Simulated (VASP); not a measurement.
CaB6:

```
Ca B
1.0
     4.19154    0.00000    0.00000
     0.00000    4.19154    0.00000
     0.00000    0.00000    4.19154
Ca B
1 6
Cartesian
  0.0000 0.0000 0.0000
  3.4135 2.0958 0.0000
  0.7780 2.0958 0.0000
  0.0000 3.4135 2.0958
  0.0000 0.7780 2.0958
  2.0958 0.0000 3.4135
  2.0958 0.0000 0.7780
```

The cell was generated, and may not be a known phase.

- Program: VASP 6.6.1
- Task: relaxation of cell and atoms
- Functional: PBE
- Potentials or basis: VASP PAW PBE potentials, release 64 (Ca_sv, B)
- Cutoff: 500 eV
- k mesh: 4 × 4 × 4
- Occupations: gaussian, width 0.2 eV
- Spin: no spin polarisation

At the start: pressure 29.9 GPa; volume 10.52 Å³/atom.

Q: How do energy, volume and symmetry change on relaxing?

A: Over 9 steps the energy falls by 239.3 meV/atom and the volume is 14.37 Å³/atom (+36.6 %); space group Pm-3 (No. 200, to 0.1 Å) before and after.

The path:
| step | energy change (eV) | largest force (eV/Å) | pressure (GPa) | volume (Å³) |
| --- | --- | --- | --- | --- |
| 1 | 0.0000 | 2.6815 | 29.90 | 73.64 |
| 2 | -0.9989 | 0.6547 | -8.19 | 96.61 |
| 3 | -1.4277 | 0.2687 | 1.70 | 86.08 |
| 4 | -1.4278 | 0.2891 | 1.35 | 86.34 |
| 5 | -1.4606 | 0.3663 | 0.88 | 87.74 |
| 6 | -1.5575 | 0.4432 | -0.36 | 92.01 |
| 7 | -1.6731 | 0.1041 | -0.86 | 100.96 |
| 8 | -1.6315 | 0.6969 | 2.23 | 99.19 |
| 9 | -1.6753 | 0.0273 | -0.33 | 100.62 |

Final structure:
```yaml
crystal:
  lattice:
    - [4.65117, 0.00000, 0.00000]
    - [0.00000, 4.65117, 0.00000]
    - [0.00000, 0.00000, 4.65117]
  atoms:
    - { symbol: Ca, position: [0.00000, 0.00000, 0.00000] }
    - { symbol: B, position: [0.82244, 0.50000, 0.00000] }
    - { symbol: B, position: [0.17756, 0.50000, 0.00000] }
    - { symbol: B, position: [0.00000, 0.82244, 0.50000] }
    - { symbol: B, position: [0.00000, 0.17756, 0.50000] }
    - { symbol: B, position: [0.50000, 0.00000, 0.82244] }
    - { symbol: B, position: [0.50000, 0.00000, 0.17756] }
```

Caveat: the k points lie up to 0.34 Å⁻¹ apart in the final cell, too coarse for converged energies and pressures of a metal; the volume moved by over 15 % at a fixed basis, so the end points are rough.

Cost: the PBE cell relaxation behind this (7 atoms in its input) took 2.4 min of wall time on one MPI rank of Intel Xeon (Emerald Rapids). The command was `mpirun -np 1 vasp_std > vasp.out`. The host was shared, so the time is rough.
